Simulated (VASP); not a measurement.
# O (Pm-3m) in VASP: single point with LDA

Aim: the single point of O with LDA.

All numbers are computed with VASP 6.6.1; they aren't measurements. Logs are shortened: lines on timing, memory, paths and dates and some standing lists are left out, and cuts for length are marked.

## 1. The cell of the first run

It takes space group Pm-3m (No. 221, cubic). The conventional cell has a = 3.979 Å, b = 3.979 Å, c = 3.979 Å, α = 90.00°, β = 90.00°, γ = 90.00°. O (site symmetry 4/mmm) has 8 O at 2.81 Å within 3.7 Å.

## 2. Single point, LDA

Input file INCAR:

```
PREC     = Accurate       # precision mode
ENCUT    = 600            # plane-wave cutoff, eV
EDIFF    = 1E-6           # SCF threshold, eV
ISMEAR   = -1             # smearing method
SIGMA    = 0.1            # smearing width, eV
LREAL    = False          # projectors in reciprocal space
LASPH    = True           # aspherical terms in the spheres
NELM     = 120            # most SCF steps
ALGO     = Normal         # electronic algorithm
ISIF     = 2              # what is computed and relaxed
LWAVE    = False          # write WAVECAR
LCHARG   = False          # write CHGCAR
GGA      = CA             # functional
NBANDS   = 16             # bands
GGA_COMPAT= False
```

Input file KPOINTS:

```
regular mesh
0
Gamma
  6 6 6
```

Input file POSCAR:

```
O
1.0
    3.9785860000      0.0000000000      0.0000000000
    0.0000000000      3.9785860000      0.0000000000
    0.0000000000      0.0000000000      3.9785860000
O
3
Direct
    0.5000000000      0.5000000000      0.0000000000
    0.5000000000      0.0000000000      0.5000000000
    0.0000000000      0.5000000000      0.5000000000
```

Potentials or basis: VASP PAW LDA potentials, release 64 (O).

Launch:

```
cat potpaw_LDA.64/O/POTCAR > POTCAR
mpirun -np 1 vasp_std > vasp.out
```

OUTCAR:

```text
PREC = Accurate
   ENCUT = 600
   EDIFF = 1E-6
   ISMEAR = -1
   LREAL = False
   LASPH = True
   NELM = 120
   ISIF = 2
   GGA = CA

 ion  position               nearest neighbor table
   1  0.500  0.500  0.000-
   2  0.500  0.000  0.500-
   3  0.000  0.500  0.500-

  LATTYP: Found a simple cubic cell.
 ALAT       =     3.9785860000

  Lattice vectors:

 A1 = (   3.9785860000,   0.0000000000,   0.0000000000)
 A2 = (   0.0000000000,   3.9785860000,   0.0000000000)
 A3 = (   0.0000000000,   0.0000000000,   3.9785860000)

Analysis of symmetry for initial positions (statically):
=====================================================================
 Subroutine PRICEL returns:
 Original cell was already a primitive cell.

 Routine SETGRP: Setting up the symmetry group for a
 simple cubic supercell.

 Subroutine GETGRP returns: Found 48 space group operations
 (whereof 48 operations were pure point group operations)
 out of a pool of 48 trial point group operations.

The static configuration has the point symmetry O_h .

Analysis of symmetry for dynamics (positions and initial velocities):
=====================================================================
 Subroutine PRICEL returns:
 Original cell was already a primitive cell.

 Routine SETGRP: Setting up the symmetry group for a
 simple cubic supercell.

 Subroutine GETGRP returns: Found 48 space group operations
 (whereof 48 operations were pure point group operations)
 out of a pool of 48 trial point group operations.

The dynamic configuration has the point symmetry O_h .

 Subroutine INISYM returns: Found 48 space group operations
 (whereof 48 operations are pure point group operations),
 and found     1 'primitive' translations

----------------------------------------------------------------------------------------

                                     Primitive cell

  volume of cell :      62.9776

  direct lattice vectors                    reciprocal lattice vectors
     3.978586000  0.000000000  0.000000000     0.251345579  0.000000000  0.000000000
     0.000000000  3.978586000  0.000000000     0.000000000  0.251345579  0.000000000
     0.000000000  0.000000000  3.978586000     0.000000000  0.000000000  0.251345579

  length of vectors
     3.978586000  3.978586000  3.978586000     0.251345579  0.251345579  0.251345579

  position of ions in fractional coordinates (direct lattice)
     0.500000000  0.500000000  0.000000000
     0.500000000  0.000000000  0.500000000
     0.000000000  0.500000000  0.500000000

  ion indices of the primitive-cell ions
   primitive index   ion index
                 1           1
                 2           2
                 3           3

----------------------------------------------------------------------------------------

 KPOINTS: regular mesh

Automatic generation of k-mesh.
 Grid dimensions read from file:
 generate k-points for:    6    6    6

 Generating k-lattice:

  Cartesian coordinates                     Fractional coordinates (reciprocal lattice)
     0.041890930  0.000000000  0.000000000     0.166666667  0.000000000  0.000000000
     0.000000000  0.041890930  0.000000000     0.000000000  0.166666667  0.000000000
     0.000000000  0.000000000  0.041890930     0.000000000  0.000000000  0.166666667

  Length of vectors
     0.041890930  0.041890930  0.041890930

  Shift w.r.t. Gamma in fractional coordinates (k-lattice)
     0.000000000  0.000000000  0.000000000

 Subroutine IBZKPT returns following result:
 ===========================================

 Found     20 irreducible k-points:

 Following reciprocal coordinates:
            Coordinates               Weight
  0.000000  0.000000  0.000000      1.000000
  0.166667  0.000000  0.000000      6.000000
  0.333333  0.000000  0.000000      6.000000
  0.500000  0.000000  0.000000      3.000000
  0.166667  0.166667  0.000000     12.000000
  0.333333  0.166667  0.000000     24.000000
[... 12 lines left out ...]
  0.500000  0.500000  0.333333      6.000000
  0.500000  0.500000  0.500000      1.000000
   k-points           NKPTS =     20   k-points in BZ     NKDIM =     20   number of bands    NBANDS=     16
   number of dos      NEDOS =    301   number of ions     NIONS =      3
   total plane-waves  NPLWV =  32768
   dimension x,y,z NGX =    32 NGY =   32 NGZ =   32
   dimension x,y,z NGXF=    64 NGYF=   64 NGZF=   64
   ions per type =               3
   NGX,Y,Z   is equivalent  to a cutoff of  13.37, 13.37, 13.37 a.u.
   NGXF,Y,Z  is equivalent  to a cutoff of  26.74, 26.74, 26.74 a.u.
 SYSTEM =  unknown system
   PREC   = accura    normal or accurate (medium, high low for compatibility)
   ISTART =      0    job   : 0-new  1-cont  2-samecut
   ICHARG =      2    charge: 1-file 2-atom 10-const
   ISPIN  =      1    spin polarized calculation?
   LNONCOLLINEAR =      F non collinear calculations
   LSORBIT =      F    spin-orbit coupling
   LASPH  =      T    aspherical Exc in radial PAW
   ENCUT  =  600.0 eV  44.10 Ry    6.64 a.u.   7.95  7.95  7.95*2*pi/ulx,y,z
   NELM   =    120;   NELMIN=  2; NELMDL= -5     # of ELM steps
   EDIFF  = 0.1E-05   stopping-criterion for ELM
   LREAL  =      F    real-space projection
   EDIFFG = 0.1E-04   stopping-criterion for IOM
   NSW    =      0    number of steps for IOM
   IBRION =     -1    ionic relax: 0-MD 1-quasi-New 2-CG
   NFREE  =      0    steps in history (QN), initial steepest desc. (CG)
   ISIF   =      2    stress and relaxation
   ISYM   =      2    0-nonsym 1-usesym 2-fastsym
   POTIM  = 0.5000    time-step for ionic-motion
   TEBEG  =    0.0;   TEEND  =   0.0 temperature during run
   PSTRESS=    0.0 pullay stress
   NELECT =      18.0000    total number of electrons
   NUPDOWN=      -1.0000    fix difference up-down
   EMIN   =  10.00;   EMAX   =-10.00  energy-range for DOS
   EFERMI =   0.00;   METHOD = LEGACY
   ISMEAR =    -1;   SIGMA  =   0.10  broadening in eV -4-tet -1-fermi 0-gaus
   EFERMI_NEDOS =   21; number of points for ismear=-14 and -15
   IALGO  =     38    algorithm
   IMIX   =      4    mixing-type and parameters
     AMIX     =   0.40;   BMIX     =  1.00
     AMIX_MAG =   1.60;   BMIX_MAG =  1.00
  volume/ion in A,a.u.               =      20.99       141.66
  Fermi-wavevector in a.u.,A,eV,Ry     =   1.078376  2.037835 15.822147  1.162895
  Thomas-Fermi vector in A             =   2.214313
   LORBIT       =      0    0 simple, 1 ext, 2 COOP (PROOUT), +10 PAW based schemes
   GGA     = CA    functional components
   LHFCALC =     F    Hartree Fock is set to
   AEXX    =    0.0000 exact exchange contribution
   IVDW    =     0    specifies the selected vdW correction
   LEPSILON=     F    determine dielectric tensor
   LRPA    =     F    only Hartree local field effects (RPA)
 non-spin polarized calculation
  energy-cutoff  :      600.00
  volume of cell :       62.98
 maximum number of plane-waves:      2176
 NGX is ok and might be reduce to    32
   NGX = 15   NGY = 15   NGZ = 15

 number of electron      17.9999993 magnetization

 Free energy of the ion-electron system (eV)
  ---------------------------------------------------
  ext. energy  EPLUGINS =         0.00000000
  ---------------------------------------------------
  free energy    TOTEN  =        -4.96549650 eV

  energy without entropy =       -4.68616847  energy(sigma->0) =       -4.82583249

 E-fermi :  -5.6835     XC(G=0):  -7.7969

 val. band max:       -5.7170651785   @ k =   0.3333   0.3333   0.3333
 cond. band min:      -5.6806236676   @ k =   0.5000   0.3333   0.3333
 fundamental gap:      0.0364415109
 Fermi energy:        -5.6834529256

 k-point     1 :       0.0000    0.0000    0.0000
  band No.  band energies     occupation
      1     -21.4926      2.00000
      2     -20.4049      2.00000
      3     -20.4049      2.00000
      4      -7.2446      2.00000
      5      -7.2446      2.00000
      6      -7.2446      2.00000
[... 8 lines left out ...]
     15      10.3737      0.00000
     16      10.3737      0.00000

 k-point     2 :       0.1667    0.0000    0.0000
  band No.  band energies     occupation
      1     -21.4312      2.00000
      2     -20.4724      2.00000
      3     -20.4016      2.00000
      4      -7.1675      2.00000
      5      -7.1675      2.00000
      6      -7.1636      2.00000
[... 8 lines left out ...]
     15       9.6179      0.00000
     16      10.6786      0.00000

 k-point     3 :       0.3333    0.0000    0.0000
  band No.  band energies     occupation
      1     -21.2708      2.00000
      2     -20.6449      2.00000
      3     -20.3949      2.00000
      4      -6.9759      2.00000
      5      -6.9759      2.00000
      6      -6.9146      1.99999
[... 8 lines left out ...]
     15       9.5918      0.00000
     16      11.3723      0.00000

 k-point     4 :       0.5000    0.0000    0.0000
  band No.  band energies     occupation
      1     -21.1397      2.00000
      2     -20.7821      2.00000
      3     -20.3915      2.00000
      4      -6.8424      1.99998
      5      -6.8424      1.99998
      6      -6.5834      1.99975
[... 8 lines left out ...]
     15       9.9155      0.00000
     16      11.7689      0.00000
[... 248 lines left out ...]
 k-point    18 :       0.5000    0.3333    0.3333
  band No.  band energies     occupation
      1     -20.8422      2.00000
      2     -20.7475      2.00000
      3     -20.6535      2.00000
      4      -7.8969      2.00000
      5      -7.1158      2.00000
      6      -7.0239      2.00000
[... 8 lines left out ...]
     15       9.2159      0.00000
     16       9.8935      0.00000

 k-point    19 :       0.5000    0.5000    0.3333
  band No.  band energies     occupation
      1     -20.7437      2.00000
      2     -20.7418      2.00000
      3     -20.7418      2.00000
      4      -8.0331      2.00000
      5      -7.2117      2.00000
      6      -7.0535      2.00000
[... 8 lines left out ...]
     15       9.0498      0.00000
     16      10.0563      0.00000

 k-point    20 :       0.5000    0.5000    0.5000
  band No.  band energies     occupation
      1     -20.7362      2.00000
      2     -20.7362      2.00000
      3     -20.7362      2.00000
      4      -8.1925      2.00000
      5      -7.1946      2.00000
      6      -7.1946      2.00000
[... 8 lines left out ...]
     15       9.7430      0.00000
     16       9.7430      0.00000

------------------------ aborting loop because EDIFF is reached ----------------------------------------

  FORCE on cell =-STRESS in cart. coord.  units (eV):
  Direction    XX          YY          ZZ          XY          YZ          ZX
  --------------------------------------------------------------------------------------
  -------------------------------------------------------------------------------------
  Total       -6.5091438     -6.5091438     -6.5091438     -0.0000000      0.0000000     -0.0000000
  in kB     -165.5953738   -165.5953738   -165.5953738     -0.0000000      0.0000000     -0.0000000
  external PRESSURE =    -165.5953738 kB  Pullay stress =       0.0000000 kB

 VOLUME and BASIS-vectors are now :
 -----------------------------------------------------------------------------
  energy-cutoff  :      600.00
  volume of cell :       62.98
      direct lattice vectors                 reciprocal lattice vectors
     3.978586000  0.000000000  0.000000000     0.251345579  0.000000000  0.000000000
     0.000000000  3.978586000  0.000000000     0.000000000  0.251345579  0.000000000
     0.000000000  0.000000000  3.978586000     0.000000000  0.000000000  0.251345579

 POSITION                                       TOTAL-FORCE (eV/Angst)
 -----------------------------------------------------------------------------------
      1.98929      1.98929      0.00000         0.000000      0.000000      0.000000
      1.98929      0.00000      1.98929         0.000000      0.000000      0.000000
      0.00000      1.98929      1.98929         0.000000      0.000000      0.000000
 -----------------------------------------------------------------------------------
    total drift:                                0.000000     -0.000000     -0.000000

  FREE ENERGIE OF THE ION-ELECTRON SYSTEM (eV)
  ---------------------------------------------------
  free  energy   TOTEN  =        -4.9654965019 eV

  energy  without entropy=       -4.6861684701  energy(sigma->0) =       -4.82583249
```

Run time: 19 s. Hardware: 1 thread of Intel Xeon 8259CL, shared host; peak memory 0.15 GiB.

What came out:

```
Free energy            : -4.9655 eV
Pressure               : -16.6 GPa
Band gap on the k mesh : zero (bands 9 and 10 overlap by 0.75 eV)
```

Caveat: the cell stands under tension.
